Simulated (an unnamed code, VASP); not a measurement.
# One calculation of HfH2, two programs

The input INCAR:

```
PREC = Accurate ; ENCUT = 520
EDIFF = 1E-8 ; ISMEAR = -1
SIGMA = 0.03 ; LREAL = F
LASPH = T ; NELM = 60
ALGO = Normal ; ISIF = 2
LWAVE = F ; LCHARG = F
GGA = CA ; LEFG = T
NBANDS = 13
```

Contents of KPOINTS:

```
Automatic mesh
0
Gamma
  12 12 12
```

The input POSCAR:

```
HfH2
1.0
   -1.7273285074      1.7273285074      2.1658653309
    1.7273285074     -1.7273285074      2.1658653309
    1.7273285074      1.7273285074     -2.1658653309
Hf H
1 2
Direct
    0.0000000000      0.0000000000      0.0000000000
    0.7500000000      0.2500000000      0.5000000000
    0.2500000000      0.7500000000      0.5000000000
```

Input for the unnamed code:

```yaml
crystal:
  lattice:
    - [-1.7273285074, 1.7273285074, 2.1658653309]
    - [1.7273285074, -1.7273285074, 2.1658653309]
    - [1.7273285074, 1.7273285074, -2.1658653309]
  atoms:
    - { symbol: Hf, position: [0.0, 0.0, 0.0] }
    - { symbol: H, position: [0.75, 0.25, 0.5] }
    - { symbol: H, position: [0.25, 0.75, 0.5] }
kpoints:
  mp_grid: { grid: [12, 12, 12] }
scf:
  occupations: { method: fermi_dirac, width: 0.03 }
hamiltonian:
  xc: lda
  pseudopotentials: { kind: all_electron, datasets: crystal }
output:
  forces: true
  stress: true
  eigenvalues: true
  efg: { contact_densities: true }
```

Change from the starting cell: volume scaled by 0.98, crystal datasets.

Alike in both runs: task electric field gradients; functional LDA; k mesh 12 × 12 × 12; occupations fermi-dirac, width 0.03 eV; no spin polarisation.

|  | VASP | unnamed code |
| --- | --- | --- |
| version | VASP 6.6.1 | unnamed code |
| potentials or method | VASP PAW LDA potentials, release 64 (Hf_pv, H), cutoff 520 eV | all-electron PAW with datasets made for the crystal, scalar-relativistic |

The unnamed code gave:

| Quantity | Value |
| --- | --- |
| pressure (GPa) | -5.6 |
| traceless stress, the component that is largest in VASP (GPa) | -0.96 |
| size of Vzz on the site where it differs most (V/Å²) | 35.7 |

Question: Estimate VASP's values.

Answer: Pressure (GPa): -5.7; traceless stress, the component that is largest in VASP (GPa): -0.95; size of Vzz on the site where it differs most (V/Å²): 26.8.

LDA's correlation is that of Perdew and Zunger in VASP and of Perdew and Wang (1992) in the unnamed code. The unnamed code ran all-electron here, and VASP with PAW potentials.

Neither program's run includes spin-orbit coupling.

Time and hardware:

- unnamed code: 25 s of wall time on 1 thread of an Arm Neoverse V2, started by `dft run input.yaml --threads 1 --pin off --max-ram 4096MiB --backend cpu --events-out ev --progress --plain --runs-dir out`.

Each time is that of a single run on a shared host, so it is rough. A time includes anything else that the run computed. The unnamed code was a development build.
